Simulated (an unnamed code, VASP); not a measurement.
## One calculation of SiC16, two programs

```
C Si
1.0
     4.92987    0.00000    0.00000
     0.00000    4.42243    0.00000
     0.00000    0.00000   22.69375
C Si
16 1
Direct
  0.25000 0.41553 0.17626
  0.75000 0.41553 0.17626
  0.00000 0.51956 0.20018
  0.50000 0.51956 0.20018
  0.00000 0.72722 0.24809
  0.50000 0.72722 0.24809
  0.25000 0.83125 0.27201
  0.75000 0.83125 0.27201
  0.25000 0.04421 0.31987
  0.75000 0.04421 0.31987
  0.00000 0.15008 0.34260
  0.50000 0.15008 0.34260
  0.00000 0.37798 0.39006
  0.50000 0.37798 0.39006
  0.25000 0.47642 0.40953
  0.75000 0.47642 0.40953
  0.33333 0.97642 0.53291
```

Alike in both runs: task single point; functional PBE; dispersion D3(BJ); k mesh 6 × 6 × 1; occupations gaussian, width 0.05 eV; collinear spin.

```csv
,VASP,unnamed code
version,VASP 6.6.1,unnamed code
potentials or method,"VASP PAW PBE potentials, release 64 (C, Si)","scalar-relativistic, plane waves, PAW"
plane-wave cutoff (eV),520,420
valence electrons in the cell,68,68
```

|  | VASP | unnamed code | unnamed code less VASP |
| --- | --- | --- | --- |
| gap on the k mesh at the Fermi level (eV) | none | none | - |
| rms of the force components (eV/Å) | 0.761 | 0.865 | +0.1048 |
| net moment per atom (μB) | 0.08 | 0.04 | -0.045 |
| size of the moment on the site where the two differ most (μB) | 0.46 | 1.11 | +0.644 |

Site moments also hang on the region over which each program counts them. Atom by atom the forces differ by 0.189 eV/Å (rms over components). A gap of «none» marks a metal or a gap that the smearing closes. The unnamed code's warnings: xc potential rough in thin density.

How long it took:

- unnamed code: 66 s of wall time on 2 threads of an AMD EPYC 9R45 (Zen 5), started by `dft run input.yaml --threads 2 --pin off --max-ram 6144MiB --backend cpu --events-out ev --progress --plain --runs-dir out`.

Each time is that of a single run on a host shared with other jobs, which can slow it. A time includes anything else that the run computed. The unnamed code was a development build.
